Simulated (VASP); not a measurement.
Crystal: Ge.

```
Ge
1.0
     4.00068    0.00000    0.00000
     2.00034    3.46469    0.00000
     2.00034    1.15490    3.26654
Ge
2
Direct
  0.00000 0.00000 0.00000
  0.25000 0.25000 0.25000
```

- Program: VASP 6.6.1
- Task: relaxation of cell and atoms
- Functional: PBE
- Potentials or basis: VASP PAW PBE potentials, release 64 (Ge_d)
- Cutoff: 500 eV
- k mesh: 6 × 6 × 6
- Occupations: gaussian, width 0.01 eV
- Spin: no spin polarisation

At the start: pressure 3.3 GPa; volume 22.64 Å³/atom.

**Question.** How do energy, volume and symmetry change on relaxing?

**Answer.** Over 4 steps the energy falls by 13.1 meV/atom and the volume is 23.85 Å³/atom (+5.4 %); space group Fd-3m (No. 227, to 0.1 Å) before and after.

The path:
```tsv
step	energy change (eV)	largest force (eV/Å)	pressure (GPa)	volume (Å³)
1	0.0000	0.0000	3.32	45.28
2	-0.0245	0.0000	-0.75	48.42
3	-0.0261	0.0000	-0.13	47.81
4	-0.0262	0.0000	-0.02	47.71
```

Final structure:
```yaml
crystal:
  lattice:
    - [4.07094, 0.00000, 0.00000]
    - [2.03547, 3.52554, 0.00000]
    - [2.03547, 1.17518, 3.32391]
  atoms:
    - { symbol: Ge, position: [0.00000, 0.00000, 0.00000] }
    - { symbol: Ge, position: [0.25000, 0.25000, 0.25000] }
```

The PBE cell relaxation behind this (2 atoms in its input) took 42 s of wall time on one MPI rank of Intel Xeon 8481C. Command: `mpirun -np 1 vasp_std > vasp.out`. The host was shared with other jobs.
